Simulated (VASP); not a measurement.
**BAsH2: single point with PBE+D3(BJ)**

The system is BAsH2, a slab with vacuum.

```xyz
4
Lattice="3.4900 0.0000 0.0000 -1.7450 3.0224 0.0000 0.0000 0.0000 32.0000" Properties=species:S:1:pos:R:3 pbc="T T T"
B     0.0000    2.0150   16.3382
As    1.7450    1.0075   15.6796
H     0.0000    2.0150   17.6697
H     1.7450    1.0075   13.9957
```

| Item | Value |
| --- | --- |
| Program | VASP 6.6.1 |
| Task | single point |
| Functional | PBE |
| Dispersion | D3(BJ) |
| Potentials or basis | VASP PAW PBE potentials, release 64 (B, As, H) |
| Cutoff | 420 eV |
| k mesh | 9 × 9 × 1 |
| Occupations | gaussian, width 0.02 eV |
| Spin | no spin polarisation |

```json
{"Largest force": "1.967 eV/Å", "Band gap on the k mesh": "3.11 eV (least direct gap 3.27 eV)", "Dispersion energy per atom": "-0.088 eV"}
```

Forces in eV/Å, atoms in the order of the input:
```
B    0.000  0.000  0.919
As   0.000  0.000 -0.790
H    0.000  0.000 -1.967
H    0.000  0.000  1.838
```

Levels at points of the mesh, in eV from the valence-band top:
| k point | band 1 | band 2 | band 3 | band 4 | band 5 | band 6 | band 7 | band 8 | band 9 | band 10 |
| --- | --- | --- | --- | --- | --- | --- | --- | --- | --- | --- |
| (0.00, 0.00, 0.00) | -12.68 | -6.15 | -2.45 | 0.00 | 0.00 | 3.27 | 3.48 | 4.74 | 4.97 | 5.09 |

Wall time 69 s on 1 thread of Intel Xeon 8481C, with other jobs on the host, peak memory 0.37 GiB.
